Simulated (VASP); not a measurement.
# CdS in VASP: further runs, part 2 of 2

VASP 6.6.1.

## (3) Single point, LDA

This run uses another cell than the first one.

File INCAR:

```
PREC     = Accurate       # precision mode
ENCUT    = 400            # plane-wave cutoff, eV
EDIFF    = 1E-6           # SCF threshold, eV
ISMEAR   = 0              # smearing method
SIGMA    = 0.01           # smearing width, eV
LREAL    = F              # projectors in reciprocal space
LASPH    = T              # aspherical terms in the spheres
NELM     = 120            # most SCF steps
ALGO     = Normal         # electronic algorithm
ISIF     = 2              # what is computed and relaxed
LWAVE    = F              # write WAVECAR
LCHARG   = T              # write CHGCAR
LDIPOL   = T            
IDIPOL   = 3            
DIPOL    = 0.5 0.5 0.333
LELF     = T              # ELF
LVHAR    = T            
LVACPOTAV= T            
NBANDS   = 16             # bands
GGA_COMPAT= F            
NELMDL   = -8
```

File KPOINTS:

```
Automatic mesh
0
Gamma
  12 12 1
```

File POSCAR:

```
CdS
1.0
    4.2229049764      0.0000000000      0.0000000000
   -2.1114524882      3.6571429873      0.0000000000
    0.0000000000      0.0000000000     24.6000000000
Cd S
1 1
Direct
    0.3333333333      0.6666666667      0.3333015804
    0.6666666667      0.3333333333      0.3333650863
```

Potentials or basis: VASP PAW LDA potentials, release 64 (Cd, S).

Launch:

```
cat potpaw_LDA.64/Cd/POTCAR potpaw_LDA.64/S/POTCAR > POTCAR
mpirun -np 1 vasp_std > vasp.out
```

OUTCAR:

```text
PREC = Accurate
   ENCUT = 400
   EDIFF = 1E-6
   ISMEAR = 0
   LREAL = F
   LASPH = T
   NELM = 120
   ISIF = 2
   NELMDL = -8

 ion  position               nearest neighbor table
   1  0.333  0.667  0.333-   2 2.44   2 2.44   2 2.44
   2  0.667  0.333  0.333-   1 2.44   1 2.44   1 2.44

  LATTYP: Found a hexagonal cell.
 ALAT       =     4.2229049764
 C/A-ratio  =     5.8253737978

  Lattice vectors:

 A1 = (   4.2229049764,   0.0000000000,   0.0000000000)
 A2 = (  -2.1114524882,   3.6571429873,   0.0000000000)
 A3 = (   0.0000000000,   0.0000000000,  24.6000000000)

Analysis of symmetry for initial positions (statically):
=====================================================================
 Subroutine PRICEL returns:
 Original cell was already a primitive cell.

 Routine SETGRP: Setting up the symmetry group for a
 hexagonal supercell.

 Subroutine GETGRP returns: Found  6 space group operations
 (whereof  6 operations were pure point group operations)
 out of a pool of 24 trial point group operations.

The static configuration has the point symmetry C_3v.
[... 159 lines left out ...]

 E-fermi :  -5.0754     XC(G=0):  -1.7170

 val. band max:       -5.1652236948   @ k =   0.0000   0.0000   0.0000
 cond. band min:      -3.6711520834   @ k =   0.0000   0.0000   0.0000
 fundamental gap:      1.4940716115
 Fermi energy:        -5.0753649861

 k-point     1 :       0.0000    0.0000    0.0000
  band No.  band energies     occupation
      1     -16.8754      2.00000
      2     -12.9338      2.00000
      3     -12.9338      2.00000
      4     -12.3489      2.00000
      5     -12.3489      2.00000
      6     -12.1088      2.00000
[... 338 lines left out ...]
      3     -12.5872      2.00000
      4     -12.4596      2.00000
      5     -12.3940      2.00000
      6     -11.7676      2.00000
[... 8 lines left out ...]
     15       4.1933      0.00000
     16       4.2118      0.00000

------------------------ aborting loop because EDIFF is reached ----------------------------------------

  FORCE on cell =-STRESS in cart. coord.  units (eV):
  Direction    XX          YY          ZZ          XY          YZ          ZX
  --------------------------------------------------------------------------------------
  -------------------------------------------------------------------------------------
  Total       -1.3945765     -1.3945765     -0.1333108      0.0000000     -0.0000000      0.0000000
  in kB       -5.8811812     -5.8811812     -0.5621958      0.0000000     -0.0000000      0.0000000
  external PRESSURE =      -4.1081861 kB  Pullay stress =       0.0000000 kB

 VOLUME and BASIS-vectors are now :
 -----------------------------------------------------------------------------
  energy-cutoff  :      400.00
  volume of cell :      379.92
      direct lattice vectors                 reciprocal lattice vectors
     4.222904976  0.000000000  0.000000000     0.236803813  0.136718745  0.000000000
    -2.111452488  3.657142987  0.000000000     0.000000000  0.273437490  0.000000000
     0.000000000  0.000000000 24.600000000     0.000000000  0.000000000  0.040650407

 POSITION                                       TOTAL-FORCE (eV/Angst)
 -----------------------------------------------------------------------------------
     -0.00000      2.43810      8.19922        -0.000000      0.000000      0.000468
      2.11145      1.21905      8.20078         0.000000     -0.000000     -0.000468
 -----------------------------------------------------------------------------------
    total drift:                                0.000001     -0.000000     -0.000390

  FREE ENERGIE OF THE ION-ELECTRON SYSTEM (eV)
  ---------------------------------------------------
  free  energy   TOTEN  =        -6.6213941552 eV

  energy  without entropy=       -6.6213941552  energy(sigma->0) =       -6.62139416

 vacuum level on the upper side and lower side of the slab         0.902         0.898
```

OSZICAR:

```text
N       E                     dE             d eps       ncg     rms          rms(c)
DAV:   1     0.138419311994E+03    0.13842E+03   -0.45928E+03   608   0.608E+02
DAV:   2     0.636966995515E+01   -0.13205E+03   -0.12423E+03   896   0.170E+02
DAV:   3    -0.708285553153E+01   -0.13453E+02   -0.13385E+02   648   0.724E+01
[... 15 lines left out ...]
DAV:  19    -0.662136887622E+01   -0.23528E-04   -0.92615E-07   616   0.432E-03    0.143E-03
DAV:  20    -0.662138690100E+01   -0.18025E-04   -0.50278E-07   616   0.287E-03    0.819E-04
DAV:  21    -0.662139040226E+01   -0.35013E-05   -0.45535E-08   560   0.812E-04    0.238E-04
DAV:  22    -0.662139383851E+01   -0.34363E-05   -0.84471E-08   560   0.930E-04    0.190E-04
DAV:  23    -0.662139415524E+01   -0.31673E-06   -0.62305E-09   616   0.314E-04
   1 F= -.66213942E+01 E0= -.66213942E+01  d E =-.670688E-39
```

stdout:

```text
POSCAR found type information on POSCAR CdS
 POSCAR found :  2 types and       2 ions
 scaLAPACK will be used
 LDA part: xc-table for (Slater(with rela. corr.)+CA(PZ))
 , standard interpolation
 POSCAR, INCAR and KPOINTS ok, starting setup
 FFT: planning ... GRIDC
 FFT: planning ... GRID_SOFT
 FFT: planning ... GRID
 WAVECAR not read
 entering main loop
 -----------------------------------------------------------------------------
|                                                                             |
|           W    W    AA    RRRRR   N    N  II  N    N   GGGG   !!!           |
|           W    W   A  A   R    R  NN   N  II  NN   N  G    G  !!!           |
|           W    W  A    A  R    R  N N  N  II  N N  N  G       !!!           |
|           W WW W  AAAAAA  RRRRR   N  N N  II  N  N N  G  GGG   !            |
|           WW  WW  A    A  R   R   N   NN  II  N   NN  G    G                |
|           W    W  A    A  R    R  N    N  II  N    N   GGGG   !!!           |
|                                                                             |
|     Did not find any points to average over, which means that no vacuum     |
|     field-free region was found. Please increase the size of  your cell     |
|     in the dimension of the dipole correction to obtain accurate            |
|     workfunction values.                                                    |
|                                                                             |
 -----------------------------------------------------------------------------
```

It took 2 min on 1 thread of Intel Xeon 8481C, shared host; peak memory 0.31 GiB.

Results:

```yaml
Free_energy: -6.6214 eV
Band_gap_on_the_k_mesh: 1.49 eV
```

Levels at points of the mesh, in eV from the valence-band top:
| k point | band 5 | band 6 | band 7 | band 8 | band 9 | band 10 | band 11 | band 12 | band 13 | band 14 |
| --- | --- | --- | --- | --- | --- | --- | --- | --- | --- | --- |
| (0.00, 0.00, 0.00) | -7.18 | -6.94 | -1.27 | 0.00 | 0.00 | 1.49 | 5.30 | 5.60 | 6.17 | 6.42 |
| (0.50, 0.00, 0.00) | -7.20 | -6.80 | -3.75 | -1.39 | -0.24 | 3.67 | 4.49 | 7.16 | 7.87 | 8.08 |
